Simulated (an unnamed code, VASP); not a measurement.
SiNi: VASP beside the unnamed code

File INCAR:

```
SYSTEM = SiNi
  ALGO = Normal
  EDIFF = 1E-7
  ENCUT = 520
  GGA = PS
  ISIF = 2
  ISMEAR = -1
  ISPIN = 2
  LASPH = .TRUE.
  LCHARG = .FALSE.
  LMAXMIX = 4
  LORBIT = 11
  LREAL = .FALSE.
  LWAVE = .FALSE.
  MAGMOM = 1 1 0 0
  NBANDS = 26
  NELM = 150
  PREC = Accurate
  SIGMA = 0.05
```

File KPOINTS:

```
k-points
0
G
  9 8 6
  0 0 0
```

POSCAR

```
SiNi
1.0
    2.9029986135      0.0000000000      0.0000000000
    0.0000000000      3.2359913818      0.0000000000
    0.0000000000      0.0000000000      4.6142302706
Ni Si
2 2
Direct
    0.5000000000      0.5000000000      0.3424955900
    0.0000000000      0.0000000000      0.6575044100
    0.5000000000      0.5000000000      0.8431431600
    0.0000000000      0.0000000000      0.1568568400
```

Contents of input.yaml:

```yaml
crystal:
  lattice:
    - [2.9029986135, 0.0, 0.0]
    - [0.0, 3.2359913818, 0.0]
    - [0.0, 0.0, 4.6142302706]
  atoms:
    - { symbol: Ni, position: [0.5, 0.5, 0.34249559], spin: 1.0 }
    - { symbol: Ni, position: [0.0, 0.0, 0.65750441], spin: 1.0 }
    - { symbol: Si, position: [0.5, 0.5, 0.84314316] }
    - { symbol: Si, position: [0.0, 0.0, 0.15685684] }
kpoints:
  mp_grid: { grid: [9, 8, 6] }
scf:
  occupations: { method: fermi_dirac, width: 0.05 }
hamiltonian:
  xc: pbesol
  pseudopotentials: { kind: all_electron, lapw: { basis_error: 0.001 } }
magnetization:
  spin_polarized: true
output:
  forces: true
  stress: true
  eigenvalues: true
```

Change from the starting cell: volume scaled by 0.96.

Alike in both runs: task single point; functional PBEsol; k mesh 9 × 8 × 6; occupations fermi-dirac, width 0.05 eV; collinear spin.

```csv
,VASP,unnamed code
version,VASP 6.6.1,unnamed code
potentials or method,"VASP PAW PBE potentials, release 64 (Ni, Si), cutoff 520 eV","all-electron LAPW, scalar-relativistic"
```

|  | VASP | unnamed code | unnamed code less VASP |
| --- | --- | --- | --- |
| gap on the k mesh at the Fermi level (eV) | none | none | - |
| pressure (GPa) | 9.5 | 9.2 | -0.30 |
| traceless stress, the component that is largest in VASP (GPa) | -1.14 | -1.02 | +0.121 |
| rms of the force components (eV/Å) | 0.080 | 0.075 | -0.0050 |
| net moment per atom (μB) | 0.00 | 0.00 | 0.000 |

VASP's potentials were made for PBE, not for PBEsol. Atom by atom the forces differ by 0.005 eV/Å (rms over components). A gap of «none» marks a metal or a gap that the smearing closes. The unnamed code ran all-electron here, and VASP with PAW potentials.

How long it took:

- unnamed code: 32 s of wall time on 4 threads of an Intel Xeon Platinum 8375C (Ice Lake), started by `dft run input.yaml --threads 4 --pin off --max-ram 12288MiB --backend cpu --events-out ev --progress --plain --runs-dir out`.

Each time is that of a single run on a shared host, so it is rough. A time includes anything else that the run computed. The unnamed code was a development build.
